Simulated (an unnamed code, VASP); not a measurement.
**Si3O: VASP beside the unnamed code**

```xyz
8
Lattice="2.7601 1.5936 3.9170 -2.7601 1.5936 3.9170 0.0000 -3.1871 3.9170" Properties=species:S:1:pos:R:3 pbc="T T T"
Si   -1.2670   -1.5936    4.8962
Si    2.0136   -0.3005    4.8962
Si   -0.7465    1.8940    4.8962
Si    1.2670    1.5936    6.8547
Si   -2.0136    0.3005    6.8547
Si    0.7465   -1.8940    6.8547
O     0.0000    0.0000    5.8755
O     0.0000    0.0000    0.0000
```

Alike in both runs: functional PBE; k mesh 6 × 6 × 6; occupations gaussian, width 0.1 eV; no spin polarisation.

The unnamed code relaxed the structure, and its values are those at the end. VASP's run is a single point on that final structure, the one shown.

|  | VASP | unnamed code |
| --- | --- | --- |
| version | VASP 6.6.1 | unnamed code |
| potentials or method | VASP PAW PBE potentials, release 64 (Si, O) | scalar-relativistic, plane waves, PAW |
| plane-wave cutoff (eV) | 600 | 420 |
| valence electrons in the cell | 36 | 36 |

```tsv
	VASP	unnamed code	unnamed code less VASP
gap on the k mesh at the Fermi level (eV)	none	none	-
pressure (GPa)	0.0	0.1	+0.06
rms of the force components (eV/Å)	0.006	0.003	-0.0025
```

A gap of «none» marks a metal or a gap that the smearing closes.

Run times:

- unnamed code: 9 s of wall time on 4 threads of an Intel Xeon 6975P-C (Granite Rapids), started by `dft run input.yaml --threads 4 --pin off --max-ram 12288MiB --backend cpu --events-out ev --progress --plain --runs-dir out`.

Each run was timed once on a host shared with other jobs, which can slow it. The unnamed code's time covers its whole relaxation, of 14 steps. The unnamed code was a development build.
